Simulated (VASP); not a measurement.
# CO2 (Pa-3) in VASP: notebook, part 2 of 3

VASP 6.6.1. The steps go on from the part before.

## (3) Relaxation of cell and atoms, PBE+D3(BJ), target pressure 5.9 GPa, at which the enthalpy is minimised

Input file INCAR:

```
PREC = Accurate ; ENCUT = 600
EDIFF = 1E-7 ; ISMEAR = 0
SIGMA = 0.1 ; LREAL = F
LASPH = T ; NELM = 100
ALGO = Normal ; ISIF = 3
LWAVE = F ; LCHARG = F
GGA = PE ; IVDW = 12
IBRION = 2 ; NSW = 80
EDIFFG = -0.05 ; PSTRESS = 59.0
```

Input file KPOINTS:

```
Automatic mesh
0
Gamma
  4 4 4
```

Input file POSCAR:

```
CO2
1.0
    5.1542546098      0.0000000000      0.0000000000
    0.0000000000      5.1542546098      0.0000000000
    0.0000000000      0.0000000000      5.1542546098
C O
4 8
Direct
    0.0000000000      0.0000000000      0.0000000000
    0.5000000000      0.0000000000      0.5000000000
    0.5000000000      0.5000000000      0.0000000000
    0.0000000000      0.5000000000      0.5000000000
    0.1304650962      0.1304650962      0.1304650962
    0.3695349038      0.8695349038      0.6304650962
    0.6304650962      0.3695349038      0.8695349038
    0.8695349038      0.6304650962      0.3695349038
    0.8695349038      0.8695349038      0.8695349038
    0.6304650962      0.1304650962      0.3695349038
    0.3695349038      0.6304650962      0.1304650962
    0.1304650962      0.3695349038      0.6304650962
```

Potentials or basis: VASP PAW PBE potentials, release 64 (C, O).

Run with:

```
$ cat potpaw_PBE.64/C/POTCAR potpaw_PBE.64/O/POTCAR > POTCAR
$ mpirun -np 1 vasp_std > vasp.out
```

OUTCAR:

```text
PREC = Accurate
   ENCUT = 600
   EDIFF = 1E-7
   ISMEAR = 0
   LREAL = F
   LASPH = T
   NELM = 100
   ISIF = 3
   GGA = PE
   IVDW = 12
   IBRION = 2
   NSW = 80
   EDIFFG = -0.05
   PSTRESS = 59.0
 IVDW          = 12

 ion  position               nearest neighbor table
   1  0.000  0.000  0.000-   5 1.16   9 1.16
   2  0.500  0.000  0.500-   6 1.16  10 1.16
   3  0.500  0.500  0.000-   7 1.16  11 1.16
   4  0.000  0.500  0.500-   8 1.16  12 1.16
   5  0.130  0.130  0.130-   1 1.16
   6  0.370  0.870  0.630-   2 1.16
   7  0.630  0.370  0.870-   3 1.16
   8  0.870  0.630  0.370-   4 1.16
   9  0.870  0.870  0.870-   1 1.16
  10  0.630  0.130  0.370-   2 1.16
  11  0.370  0.630  0.130-   3 1.16
  12  0.130  0.370  0.630-   4 1.16

  LATTYP: Found a simple cubic cell.
 ALAT       =     5.1542546098

  Lattice vectors:

 A1 = (   5.1542546098,   0.0000000000,   0.0000000000)
 A2 = (   0.0000000000,   5.1542546098,   0.0000000000)
 A3 = (   0.0000000000,   0.0000000000,   5.1542546098)

Analysis of symmetry for initial positions (statically):
=====================================================================
 Subroutine PRICEL returns:
 Original cell was already a primitive cell.

 Routine SETGRP: Setting up the symmetry group for a
 simple cubic supercell.

 Subroutine GETGRP returns: Found 24 space group operations
 (whereof  6 operations were pure point group operations)
 out of a pool of 48 trial point group operations.

The static configuration has the point symmetry S_6 .
 The point group associated with its full space group is T_h .

Analysis of symmetry for dynamics (positions and initial velocities):
=====================================================================
 Subroutine PRICEL returns:
 Original cell was already a primitive cell.

 Routine SETGRP: Setting up the symmetry group for a
 simple cubic supercell.

 Subroutine GETGRP returns: Found 24 space group operations
 (whereof  6 operations were pure point group operations)
 out of a pool of 48 trial point group operations.

The dynamic configuration has the point symmetry S_6 .
 The point group associated with its full space group is T_h .

 Subroutine INISYM returns: Found 24 space group operations
 (whereof  6 operations are pure point group operations),
 and found     1 'primitive' translations

----------------------------------------------------------------------------------------

                                     Primitive cell

  volume of cell :     136.9297

  direct lattice vectors                    reciprocal lattice vectors
     5.154254610  0.000000000  0.000000000     0.194014475  0.000000000  0.000000000
     0.000000000  5.154254610  0.000000000     0.000000000  0.194014475  0.000000000
     0.000000000  0.000000000  5.154254610     0.000000000  0.000000000  0.194014475

  length of vectors
     5.154254610  5.154254610  5.154254610     0.194014475  0.194014475  0.194014475

  position of ions in fractional coordinates (direct lattice)
     0.000000000  0.000000000  0.000000000
     0.500000000  0.000000000  0.500000000
     0.500000000  0.500000000  0.000000000
     0.000000000  0.500000000  0.500000000
     0.130465096  0.130465096  0.130465096
     0.369534904  0.869534904  0.630465096
     0.630465096  0.369534904  0.869534904
     0.869534904  0.630465096  0.369534904
     0.869534904  0.869534904  0.869534904
     0.630465096  0.130465096  0.369534904
     0.369534904  0.630465096  0.130465096
     0.130465096  0.369534904  0.630465096

  ion indices of the primitive-cell ions
   primitive index   ion index
                 1           1
                 2           2
                 3           3
                 4           4
                 5           5
                 6           6
                 7           7
                 8           8
                 9           9
                10          10
                11          11
                12          12

----------------------------------------------------------------------------------------

 KPOINTS: Automatic mesh

Automatic generation of k-mesh.
 Grid dimensions read from file:
 generate k-points for:    4    4    4

 Generating k-lattice:

  Cartesian coordinates                     Fractional coordinates (reciprocal lattice)
     0.048503619  0.000000000  0.000000000     0.250000000  0.000000000  0.000000000
     0.000000000  0.048503619  0.000000000     0.000000000  0.250000000  0.000000000
     0.000000000  0.000000000  0.048503619     0.000000000  0.000000000  0.250000000

  Length of vectors
     0.048503619  0.048503619  0.048503619

  Shift w.r.t. Gamma in fractional coordinates (k-lattice)
     0.000000000  0.000000000  0.000000000

 Subroutine IBZKPT returns following result:
 ===========================================

 Found     11 irreducible k-points:

 Following reciprocal coordinates:
            Coordinates               Weight
  0.000000  0.000000  0.000000      1.000000
  0.250000  0.000000  0.000000      6.000000
  0.500000  0.000000  0.000000      3.000000
  0.250000  0.250000  0.000000     12.000000
  0.500000  0.250000  0.000000      6.000000
 -0.250000  0.500000  0.000000      6.000000
  0.500000  0.500000  0.000000      3.000000
  0.250000  0.250000  0.250000      8.000000
  0.500000  0.250000  0.250000     12.000000
  0.500000  0.500000  0.250000      6.000000
  0.500000  0.500000  0.500000      1.000000
   k-points           NKPTS =     11   k-points in BZ     NKDIM =     11   number of bands    NBANDS=     39
   number of dos      NEDOS =    301   number of ions     NIONS =     12
   total plane-waves  NPLWV =  74088
   dimension x,y,z NGX =    42 NGY =   42 NGZ =   42
   dimension x,y,z NGXF=    84 NGYF=   84 NGZF=   84
   ions per type =               4   8
   NGX,Y,Z   is equivalent  to a cutoff of  13.55, 13.55, 13.55 a.u.
   NGXF,Y,Z  is equivalent  to a cutoff of  27.09, 27.09, 27.09 a.u.
 SYSTEM =  unknown system
   PREC   = accura    normal or accurate (medium, high low for compatibility)
   ISTART =      0    job   : 0-new  1-cont  2-samecut
   ICHARG =      2    charge: 1-file 2-atom 10-const
   ISPIN  =      1    spin polarized calculation?
   LNONCOLLINEAR =      F non collinear calculations
   LSORBIT =      F    spin-orbit coupling
   LASPH  =      T    aspherical Exc in radial PAW
   ENCUT  =  600.0 eV  44.10 Ry    6.64 a.u.  10.29 10.29 10.29*2*pi/ulx,y,z
   NELM   =    100;   NELMIN=  2; NELMDL= -5     # of ELM steps
   EDIFF  = 0.1E-06   stopping-criterion for ELM
   LREAL  =      F    real-space projection
   EDIFFG = -.5E-01   stopping-criterion for IOM
   NSW    =     80    number of steps for IOM
   IBRION =      2    ionic relax: 0-MD 1-quasi-New 2-CG
   NFREE  =      1    steps in history (QN), initial steepest desc. (CG)
   ISIF   =      3    stress and relaxation
   ISYM   =      2    0-nonsym 1-usesym 2-fastsym
   POTIM  = 0.5000    time-step for ionic-motion
   TEBEG  =    0.0;   TEEND  =   0.0 temperature during run
   PSTRESS=   59.0 pullay stress
   NELECT =      64.0000    total number of electrons
   NUPDOWN=      -1.0000    fix difference up-down
   EMIN   =  10.00;   EMAX   =-10.00  energy-range for DOS
   EFERMI =   0.00;   METHOD = LEGACY
   ISMEAR =     0;   SIGMA  =   0.10  broadening in eV -4-tet -1-fermi 0-gaus
   EFERMI_NEDOS =   21; number of points for ismear=-14 and -15
   IALGO  =     38    algorithm
   IMIX   =      4    mixing-type and parameters
     AMIX     =   0.40;   BMIX     =  1.00
     AMIX_MAG =   1.60;   BMIX_MAG =  1.00
  volume/ion in A,a.u.               =      11.41        77.00
  Fermi-wavevector in a.u.,A,eV,Ry     =   1.270483  2.400865 21.961542  1.614128
  Thomas-Fermi vector in A             =   2.403468
   LORBIT       =      0    0 simple, 1 ext, 2 COOP (PROOUT), +10 PAW based schemes
   GGA     = PE    functional components
   LHFCALC =     F    Hartree Fock is set to
   AEXX    =    0.0000 exact exchange contribution
   IVDW    =    12    specifies the selected vdW correction
   LEPSILON=     F    determine dielectric tensor
   LRPA    =     F    only Hartree local field effects (RPA)
 conjugate gradient relaxation of ions
 non-spin polarized calculation
 Gauss-broadening in eV      SIGMA  =   0.10
  energy-cutoff  :      600.00
  volume of cell :      136.93
 maximum number of plane-waves:      4632
 NGX is ok and might be reduce to    42

--------------------------------------- Ionic step        1  -------------------------------------------

 number of electron      63.9999944 magnetization

 Free energy of the ion-electron system (eV)
  ---------------------------------------------------
  ext. energy  EPLUGINS =         0.00000000
  ---------------------------------------------------
  free energy    TOTEN  =       -91.25835802 eV

  energy without entropy =      -91.25835802  energy(sigma->0) =      -91.25835802

------------------------ aborting loop because EDIFF is reached ----------------------------------------

 Edisp (eV)   -1.13001

 E8    (eV) :    -0.2949
[... 95 lines left out ...]
--------------------------------------- Ionic step        3  -------------------------------------------

 number of electron      63.9999944 magnetization

 Free energy of the ion-electron system (eV)
  ---------------------------------------------------
  ext. energy  EPLUGINS =         0.00000000
  ---------------------------------------------------
  free energy    TOTEN  =       -91.28689708 eV

  energy without entropy =      -91.28689708  energy(sigma->0) =      -91.28689708

 E-fermi :  -1.3683     XC(G=0):  -9.1276

 val. band max:       -1.8882618487   @ k =   0.0000   0.0000   0.0000
 cond. band min:       5.1783931336   @ k =   0.0000   0.0000   0.0000
 fundamental gap:      7.0666549823
 Fermi energy:        -1.3682856453

 k-point     1 :       0.0000    0.0000    0.0000
  band No.  band energies     occupation
      1     -22.9378      2.00000
      2     -22.4219      2.00000
      3     -22.4219      2.00000
      4     -22.4219      2.00000
      5     -21.5910      2.00000
      6     -21.5910      2.00000
[... 498 lines left out ...]
  energy  without entropy=      -92.4139106387  energy(sigma->0) =      -92.41391064

  enthalpy is  TOTEN    =       -87.3589583936 eV   P V=        5.0549522451

 reached required accuracy - stopping structural energy minimisation
```

It took 2.6 min on 1 thread of Oxide Virtual Turin-like, shared host; peak memory 0.27 GiB.

Results:

```yaml
Free_energy: -92.4139 eV
Relaxed_volume: 11.44 Å³/atom
Relaxed_cell: a = 5.159 Å, b = 5.159 Å, c = 5.159 Å, α = 90.00°, β = 90.00°, γ = 90.00°
Space_group_after_relaxing_to_0.1_Å: Pa-3 (No. 205)
Energy_change_on_relaxing_the_run_minimises_the_enthalpy: -2.1 meV/atom
Ionic_steps: 3
Pressure_after_relaxing: 5.3 GPa
Largest_force_after_relaxing: 0.018 eV/Å
Band_gap_on_the_k_mesh: 7.07 eV
Dispersion_energy_per_atom: -0.094 eV
```

Forces in eV/Å, atoms in the order of the input:
```
C    0.000  0.000  0.000
C    0.000  0.000  0.000
C    0.000  0.000  0.000
C    0.000  0.000  0.000
O    0.010  0.010  0.010
O   -0.010 -0.010  0.010
O    0.010 -0.010 -0.010
O   -0.010  0.010 -0.010
O   -0.010 -0.010 -0.010
O    0.010  0.010 -0.010
O   -0.010  0.010  0.010
O    0.010 -0.010  0.010
```

The path:
```
step  energy change (eV)  largest force (eV/Å)  pressure (GPa)  volume (Å³)
   1              0.0000                0.6245            7.50       136.93
   2              0.2830                2.9100           -5.34       139.20
   3             -0.0255                0.0177            5.32       137.27
```

Final structure:
```cif
data_structure
_symmetry_space_group_name_H-M 'P 1'
_symmetry_Int_Tables_number 1
_cell_length_a 5.1585
_cell_length_b 5.1585
_cell_length_c 5.1585
_cell_angle_alpha 90.000
_cell_angle_beta 90.000
_cell_angle_gamma 90.000
_cell_volume 137.27
loop_
_atom_site_label
_atom_site_type_symbol
_atom_site_fract_x
_atom_site_fract_y
_atom_site_fract_z
_atom_site_occupancy
C1 C 0.00000 0.00000 0.00000 1
C2 C 0.50000 0.00000 0.50000 1
C3 C 0.50000 0.50000 0.00000 1
C4 C 0.00000 0.50000 0.50000 1
O1 O 0.13099 0.13099 0.13099 1
O2 O 0.36901 0.86901 0.63099 1
O3 O 0.63099 0.36901 0.86901 1
O4 O 0.86901 0.63099 0.36901 1
O5 O 0.86901 0.86901 0.86901 1
O6 O 0.63099 0.13099 0.36901 1
O7 O 0.36901 0.63099 0.13099 1
O8 O 0.13099 0.36901 0.63099 1
```

Levels at points of the mesh, in eV from the valence-band top:
```
           k point  band 28  band 29  band 30  band 31  band 32  band 33  band 34  band 35  band 36  band 37
(0.00, 0.00, 0.00)    -0.35    -0.35    -0.35     0.00     0.00     7.07     7.58     7.58     7.58     8.08
(0.50, 0.00, 0.00)    -0.67    -0.52    -0.52    -0.11    -0.11     7.52     7.52     7.88     7.88     8.28
(0.50, 0.50, 0.00)    -0.58    -0.45    -0.45    -0.45    -0.45     7.52     7.52     7.52     7.52     8.54
(0.50, 0.50, 0.50)    -0.62    -0.55    -0.55    -0.55    -0.55     7.46     7.46     7.46     7.46     8.88
```

Caveat: the cell is relaxed towards a set pressure, so the run minimises the enthalpy, not the energy.

## (4) Relaxation of cell and atoms, PBE+D3(BJ), target pressure 5.9 GPa, at which the enthalpy is minimised

This run uses another cell than the first one, of 14.87 Å³/atom.

Input file INCAR:

```
SYSTEM = CO2
PREC = Accurate
ENCUT = 600
EDIFF = 1E-6
ISMEAR = 0
SIGMA = 0.1
LREAL = .FALSE.
LASPH = .TRUE.
NELM = 80
ALGO = Normal
ISIF = 3
LWAVE = .FALSE.
LCHARG = .FALSE.
GGA = PE
IVDW = 12
IBRION = 2
NSW = 80
EDIFFG = -0.05
PSTRESS = 59.0
```

Input file KPOINTS:

```
regular mesh
0
G
  4 4 4
  0 0 0
```

Input file POSCAR:

```
CO2
1.0
    5.6300000000      0.0000000000      0.0000000000
    0.0000000000      5.6300000000      0.0000000000
    0.0000000000      0.0000000000      5.6300000000
C O
4 8
Direct
    0.0000000000      0.0000000000      0.0000000000
    0.5000000000      0.0000000000      0.5000000000
    0.5000000000      0.5000000000      0.0000000000
    0.0000000000      0.5000000000      0.5000000000
    0.1080000000      0.1080000000      0.1080000000
    0.3920000000      0.8920000000      0.6080000000
    0.6080000000      0.3920000000      0.8920000000
    0.8920000000      0.6080000000      0.3920000000
    0.8920000000      0.8920000000      0.8920000000
    0.6080000000      0.1080000000      0.3920000000
    0.3920000000      0.6080000000      0.1080000000
    0.1080000000      0.3920000000      0.6080000000
```

Run with:

```
$ cat potpaw_PBE.64/C/POTCAR potpaw_PBE.64/O/POTCAR > POTCAR
$ mpirun -np 1 vasp_std > vasp.out
```

Wall time 24 min (1 thread of Oxide Virtual Turin-like, shared host); peak memory 0.35 GiB.

Results (log left out):

```
Free energy                                                : -92.4698 eV
Relaxed volume                                             : 11.25 Å³/atom
Relaxed cell                                               : a = 5.130 Å, b = 5.130 Å, c = 5.130 Å, α = 90.00°, β = 90.00°, γ = 90.00°
Space group after relaxing (to 0.1 Å)                      : Pa-3 (No. 205)
Energy change on relaxing (the run minimises the enthalpy) : -629.8 meV/atom
Ionic steps                                                : 27
Pressure after relaxing                                    : 6.0 GPa
Largest force after relaxing                               : 0.005 eV/Å
Band gap on the k mesh                                     : 7.10 eV
Dispersion energy per atom                                 : -0.096 eV
```

Forces on the atoms (eV/Å):
```
C    0.000  0.000  0.000
C    0.000  0.000  0.000
C    0.000  0.000  0.000
C    0.000  0.000  0.000
O    0.003  0.003  0.003
O   -0.003 -0.003  0.003
O    0.003 -0.003 -0.003
O   -0.003  0.003 -0.003
O   -0.003 -0.003 -0.003
O    0.003  0.003 -0.003
O   -0.003  0.003  0.003
O    0.003 -0.003  0.003
```

Step by step:
```
step  energy change (eV)  largest force (eV/Å)  pressure (GPa)  volume (Å³)
   1              0.0000               19.2157           47.49       178.45
   2             57.9296                1.6583          -15.68       297.88
   3             52.6326                3.1494          -17.98       274.54
   4             43.5715                6.3176          -24.45       251.49
   5             15.2562               11.0573          -33.84       212.89
   6             -1.0105                9.3869          -27.15       195.17
   7             -6.6942                5.2046          -14.69       186.68
   8             -8.0011                1.5881           -4.51       182.54
   9             -8.1009                0.4389            1.06       180.73
  10             -8.1026                0.3839            0.91       180.77
  11             -8.0891                0.6168            2.06       171.41
  12             -7.7581                1.6065            8.59       145.29
  13             -3.6631                4.8937           50.89       101.28
  14             -7.3356                3.3501           15.81       139.55
  15             -7.3525                3.1440           15.42       138.72
  16             -7.3803                2.5480           14.26       136.23
  17             -7.3353                1.4273           12.22       131.34
  18             -6.8572                0.5554            9.31       121.92
  19             -7.2500                0.9371           11.58       128.72
  20             -7.2412                0.8851           11.48       128.48
  21             -7.2852                0.8007           10.85       129.25
  22             -7.4062                0.5514            9.06       131.57
  23             -7.6028                0.0719            5.81       136.29
  24             -7.5817                0.1305            6.18       135.70
  25             -7.5762                0.1446            6.28       135.56
  26             -7.5701                0.0960            6.16       135.38
  27             -7.5581                0.0053            5.96       135.04
```

Final structure:
```yaml
crystal:
  lattice:
    - [5.13042, 0.00000, 0.00000]
    - [0.00000, 5.13042, 0.00000]
    - [0.00000, 0.00000, 5.13042]
  atoms:
    - { symbol: C, position: [0.00000, 0.00000, 0.00000] }
    - { symbol: C, position: [0.50000, 0.00000, 0.50000] }
    - { symbol: C, position: [0.50000, 0.50000, 0.00000] }
    - { symbol: C, position: [0.00000, 0.50000, 0.50000] }
    - { symbol: O, position: [0.13167, 0.13167, 0.13167] }
    - { symbol: O, position: [0.36833, 0.86833, 0.63167] }
    - { symbol: O, position: [0.63167, 0.36833, 0.86833] }
    - { symbol: O, position: [0.86833, 0.63167, 0.36833] }
    - { symbol: O, position: [0.86833, 0.86833, 0.86833] }
    - { symbol: O, position: [0.63167, 0.13167, 0.36833] }
    - { symbol: O, position: [0.36833, 0.63167, 0.13167] }
    - { symbol: O, position: [0.13167, 0.36833, 0.63167] }
```

Levels at points of the mesh, in eV from the valence-band top:
```
           k point  band 30  band 31  band 32  band 33  band 34  band 35
(0.00, 0.00, 0.00)    -0.37     0.00     0.00     7.10     7.55     7.55
(0.50, 0.00, 0.00)    -0.54    -0.11    -0.11     7.49     7.49     7.87
(0.50, 0.50, 0.00)    -0.46    -0.46    -0.46     7.50     7.50     7.50
(0.50, 0.50, 0.50)    -0.57    -0.57    -0.57     7.44     7.44     7.44
```

Caveat: the cell is relaxed towards a set pressure, so the run minimises the enthalpy, not the energy; the volume moved by over 15 % at a fixed basis, so the end points are rough.

[end of part 2 of 3]
